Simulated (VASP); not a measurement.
Here is a VASP 6.6.1 calculation.

The input INCAR:

```
SYSTEM = AlN
  PREC = Accurate
  ENCUT = 600
  EDIFF = 1E-6
  ISMEAR = -1
  SIGMA = 0.01
  LREAL = .FALSE.
  LASPH = .TRUE.
  NELM = 120
  ALGO = Normal
  ISIF = 2
  LWAVE = .FALSE.
  LCHARG = .TRUE.
  GGA = CA
  LELF = .TRUE.
  LVHAR = .TRUE.
  NBANDS = 11
  GGA_COMPAT = .FALSE.
```

The input KPOINTS:

```
Automatic mesh
0
G
  12 12 12
  0 0 0
```

The input POSCAR:

```
AlN
1.0
    0.0000000000      1.9384400000      1.9780000000
    1.9384400000      0.0000000000      1.9780000000
    1.9384400000      1.9384400000      0.0000000000
Al N
1 1
Direct
    0.0000000000      0.0000000000      0.0000000000
    0.5000000000      0.5000000000      0.5000000000
```

Potentials or basis: VASP PAW LDA potentials, release 64 (Al, N).

Command:

```sh
$ cat potpaw_LDA.64/Al/POTCAR potpaw_LDA.64/N/POTCAR > POTCAR
$ mpirun -np 1 vasp_std > vasp.out
```

Q: What does it give for the pressure?

A: 27.7 GPa.

Q: What does it give for the band gap on the k mesh?

A: 4.83 eV (least direct gap 7.29 eV).

Stress tensor (GPa, compression positive):
```
30.94  0.00  0.00
 0.00 30.94  0.00
 0.00  0.00 21.23
```

Caveat: the cell differs from its parent crystal (equal xx and yy strain of -2 %); the stress differs along the axes, from 21 to 31 GPa. A k mesh can miss the band edges.

The LDA single point behind this (2 atoms in its input) took 37 s of wall time on one MPI rank of Intel Xeon 8259CL. The host was shared, so the time is rough.
